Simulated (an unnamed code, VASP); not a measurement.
# Two plane-wave programs on MgH2

```
Mg H
1.0
     2.89798   -5.08965    0.00000
     2.89798    5.08965    0.00000
     0.00000    0.00000    5.48799
Mg H
4 8
Direct
  0.75000 0.25000 0.35541
  0.25000 0.75000 0.64459
  0.00000 0.00000 0.00000
  0.50000 0.50000 0.00000
  0.00000 0.50000 0.50000
  0.50000 0.00000 0.50000
  0.87500 0.12500 0.17770
  0.62500 0.37500 0.17770
  0.12500 0.87500 0.82230
  0.37500 0.62500 0.82230
  0.25000 0.25000 0.00000
  0.75000 0.75000 0.00000
```

Alike in both runs: task relaxation of cell and atoms; functional PBE; k mesh 4 × 4 × 4; occupations gaussian, width 0.1 eV; no spin polarisation.

|  | VASP | unnamed code |
| --- | --- | --- |
| version | VASP 6.6.1 | unnamed code |
| potentials or method | VASP PAW PBE potentials, release 64 (Mg, H), cutoff 600 eV | scalar-relativistic, plane waves, PAW |
| valence electrons in the cell | 16 | 48 |

```tsv
	VASP	unnamed code	unnamed code less VASP
gap on the k mesh at the Fermi level, each at its own relaxed structure (eV)	2.74	2.70	-0.044
relaxed volume (Å³/atom)	20.65	20.80	+0.156
relaxed cell length with the largest relative difference (Å)	5.989	6.111	+0.1219
```

VASP's potentials hold 16 valence electrons a cell and the unnamed code's 48, so a difference there can come from the potentials and not from the codes.

Noted on VASP's run: the volume moved by over 15 %.

Time and hardware:

|  | VASP | unnamed code |
| --- | --- | --- |
| wall time | not given | 54 s |
| run on | 1 core | 1 thread |
| processor | Intel Xeon 6975P-C (Granite Rapids) | Arm Neoverse V2 |
| launch command | `mpirun -np 1 vasp_std > vasp.out` | `dft run input.yaml --threads 1 --pin off --max-ram 2560MiB --backend cpu --events-out ev --progress --plain --runs-dir out` |

Each time is that of a single run on a shared host, so it is rough. The unnamed code's time covers its whole relaxation, of 8 steps. The unnamed code was a development build.
